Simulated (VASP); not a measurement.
Here is a VASP 6.6.1 calculation.

INCAR

```
PREC = Accurate
ENCUT = 520
EDIFF = 1E-6
ISMEAR = 0
SIGMA = 0.1
LREAL = False
LASPH = True
NELM = 150
ALGO = Normal
ISIF = 2
LWAVE = False
LCHARG = False
ISPIN = 2
MAGMOM = 0 0 1.28 1.28 0 0
LORBIT = 11
LMAXMIX = 4
GGA = PE
NBANDS = 38
```

Contents of KPOINTS:

```
Automatic mesh
0
Gamma
  6 6 4
```

Contents of POSCAR:

```
SiRuCl
1.0
    4.5946039575      0.0000000000      0.0000000000
   -2.2973019787      3.9790437475      0.0000000000
    0.0000000000      0.0000000000      5.4706173455
Si Ru Cl
2 2 2
Direct
    0.3333333333      0.6666666667      0.7500000000
    0.6666666667      0.3333333333      0.2500000000
    0.0000000000      0.0000000000      0.0000000000
    0.0000000000      0.0000000000      0.5000000000
    0.3333333333      0.6666666667      0.2500000000
    0.6666666667      0.3333333333      0.7500000000
```

Potentials or basis: VASP PAW PBE potentials, release 64 (Si, Ru_pv, Cl).

The run is started by

```console
$ cat potpaw_PBE.64/Si/POTCAR potpaw_PBE.64/Ru_pv/POTCAR potpaw_PBE.64/Cl/POTCAR > POTCAR
$ mpirun -np 1 vasp_std > vasp.out
```

Problem. Estimate the pressure.

Solution. 0.1 GPa.

Problem. Estimate the site moments.

Solution. Si -0.00; Ru +1.49; Cl +0.12 μB.

Problem. Predict the net moment.

Solution. 3.36 μB per cell.

Stress tensor (GPa, compression positive):
```
 0.13  0.00  0.00
 0.00  0.13  0.00
 0.00  0.00 -0.08
```

Run time: the PBE single point behind this (6 atoms in its input) took 2.4 min of wall time on one MPI rank of Intel Xeon Platinum 8175M (Skylake/Cascade Lake). The host was shared with other jobs, which can slow a run.
